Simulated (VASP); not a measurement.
A run of VASP 6.6.1 is set up as follows.

The input INCAR:

```
PREC     = Accurate       # precision mode
ENCUT    = 650            # plane-wave cutoff, eV
EDIFF    = 1E-6           # SCF threshold, eV
ISMEAR   = -1             # smearing method
SIGMA    = 0.01           # smearing width, eV
LREAL    = Auto         
LASPH    = T              # aspherical terms in the spheres
NELM     = 200            # most SCF steps
ALGO     = Normal         # electronic algorithm
ISIF     = 2              # what is computed and relaxed
LWAVE    = F              # write WAVECAR
LCHARG   = F              # write CHGCAR
ISPIN    = 2              # spin polarisation
MAGMOM   = 0 0 0 0 0 0 0 0 0.06 0.04 0.08 0.06 0.06 0.1 0.07 0.06 0 0 0 0 0 0 -0.01 0 0 0 -0.01 0 -0.01 -0.01 0 0.01 -0.01 -0.01 0 0 0 0 -0.01 0 0 # initial moments
LORBIT   = 11             # projections on sites
NUPDOWN  = 1.0            # fixed moment
LMAXMIX  = 4              # l up to which the mixer works
GGA      = PE             # functional
NBANDS   = 172            # bands
GGA_COMPAT= F            
ISYM     = -1
```

Contents of KPOINTS:

```
explicit points
1
Reciprocal
  0.25000000   0.25000000   0.25000000 1
```

File POSCAR:

```
Li8Nb8CuO24
1.0
    2.5949501400      1.4981951600      4.6722232500
   -5.1899002700      2.9963903200      9.3444465000
    0.0000000000     -5.9927806400      9.3444465000
Li Nb O Cu
8 8 24 1
Direct
    0.6814646375      0.3595241561      0.3204196553
    0.2189495277      0.1141714158      0.1108509041
    0.7206916613      0.3681382886      0.8564543934
    0.2304676671      0.1134135499      0.6082570572
    0.7168819362      0.8622126774      0.3624453460
    0.2240419244      0.6133957459      0.1086021707
    0.7177865782      0.8625366144      0.8610677953
    0.2357554841      0.6201441944      0.6142822226
    1.0225410584      0.5154147785      0.4972849871
    0.4952060494      0.2490703819      0.2465157173
    0.9946612534      0.5119651792      0.9976011796
    0.4918980866      0.2556213882      0.7641200638
    0.9908815388      1.0065299191      0.5008800524
    0.5005827953      0.7643944315      0.2487832332
    1.0140600385      1.0040957006      0.9948692559
    0.4920912242      0.7549121593      0.7538317970
    0.2819218529      0.3243532882      0.4399727871
    0.6422620371      0.4426920098      0.1283619781
    0.8802569075      0.1403145275      0.3186402278
    0.3881765500      0.0686139381      0.3875415160
    0.7708886844      0.1926015034      0.0687750803
    0.1195544759      0.3862489720      0.2034609370
    0.2846153994      0.3187629180      0.9465437625
    0.6544110396      0.4478964198      0.6411261033
    0.9044929935      0.1382641508      0.8161574537
    0.3900680076      0.0696617988      0.8932678582
    0.7794840524      0.1815825628      0.5807972145
    0.1522036948      0.3895448491      0.6960915311
    0.2820846188      0.8233278103      0.4411120837
    0.6510612229      0.9429479192      0.1319185866
    0.9041894721      0.6465520259      0.3177185045
    0.4190346372      0.5621216248      0.3908890930
    0.7765893194      0.6884814560      0.0748612056
    0.1439567614      0.8886328710      0.1949711704
    0.2873088451      0.8186928516      0.9430458150
    0.6383585779      0.9442600201      0.6363605193
    0.8944028109      0.6405534576      0.8169792675
    0.3879780480      0.5693884635      0.8909317621
    0.7842084036      0.6944795642      0.5720282447
    0.1415829236      0.8827801042      0.6948667534
    0.8200961289      0.3897482558      0.4486900077
```

Potentials or basis: VASP PAW PBE potentials, release 64 (Li_sv, Nb_sv, O, Cu).

Run with:

```console
$ cat potpaw_PBE.64/Li_sv/POTCAR potpaw_PBE.64/Nb_sv/POTCAR potpaw_PBE.64/O/POTCAR potpaw_PBE.64/Cu/POTCAR > POTCAR
$ mpirun -np 1 vasp_std > vasp.out
```

**Question.** What does it give for the largest force?

**Answer.** 0.053 eV/Å.

**Question.** What does it give for the pressure?

**Answer.** 1.5 GPa.

Stress tensor (GPa, compression positive):
```
 0.65 -0.75  0.10
-0.75  0.99 -0.34
 0.10 -0.34  2.73
```

Caveat: the total moment is fixed, so each spin has its own Fermi level and the state may be an excited one.

Cost: the PBE single point behind this (41 atoms in its input) took 11 min on one MPI rank of Intel Xeon Platinum 8488C (Sapphire Rapids). The host was shared with other jobs.
